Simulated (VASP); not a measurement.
Mg2Si3N: single point with PBE

Mg2Si3N:

```
CELL_PARAMETERS angstrom
4.81969 0.00000 0.00000
-2.40985 4.17398 0.00000
0.00000 0.00000 8.94196
ATOMIC_POSITIONS crystal
Mg 0.33333 0.66667 0.05792
Mg 0.66667 0.33333 0.55792
Mg 0.33333 0.66667 0.44208
Mg 0.66667 0.33333 0.94208
Si 0.83548 0.67096 0.25000
Si 0.83548 0.16452 0.25000
Si 0.32904 0.16452 0.25000
Si 0.16452 0.83548 0.75000
Si 0.67096 0.83548 0.75000
Si 0.16452 0.32904 0.75000
N 0.00000 0.00000 0.00000
N 0.00000 0.00000 0.50000
```

```
Program             : VASP 6.6.1
Task                : single point
Functional          : PBE
Potentials or basis : VASP PAW PBE potentials, release 64 (Mg, Si, N)
Cutoff              : 600 eV
k mesh              : 4 × 4 × 2
Occupations         : gaussian, width 0.2 eV
Spin                : no spin polarisation
```

| Item | Value |
| --- | --- |
| Pressure | -0.1 GPa |
| Largest force | 0.008 eV/Å |
| Band gap on the k mesh | zero (bands 21 and 22 overlap by 2.49 eV) |

Forces in eV/Å, atoms in the order of the input:
```
Mg   0.000  0.000  0.006
Mg   0.000  0.000  0.006
Mg   0.000  0.000 -0.006
Mg   0.000  0.000 -0.006
Si   0.000 -0.008  0.000
Si  -0.007  0.004  0.000
Si   0.007  0.004  0.000
Si   0.007 -0.004  0.000
Si  -0.007 -0.004  0.000
Si   0.000  0.008  0.000
N    0.000  0.000  0.000
N    0.000  0.000  0.000
```

Stress tensor (GPa, compression positive):
```
-0.13  0.00  0.00
 0.00 -0.13  0.00
 0.00  0.00  0.10
```

Levels at points of the mesh, in eV from the Fermi level:
```tsv
k point	band 19	band 20	band 21	band 22	band 23	band 24
(0.00, 0.00, 0.00)	-1.83	-1.37	-0.76	-0.76	-0.68	0.14
(0.50, 0.00, 0.00)	-0.31	0.21	0.66	0.67	0.92	1.02
(0.00, 0.00, 0.50)	-2.08	-2.08	-1.83	-1.83	-0.80	-0.80
(0.50, 0.00, 0.50)	0.08	0.08	0.45	0.45	0.90	0.90
```

Run time: 69 s on 1 thread of Intel Xeon 8481C, on a shared host, peak memory 0.35 GiB.

Caveat: the k points lie up to 0.38 Å⁻¹ apart, too coarse for converged energies and pressures of a metal.
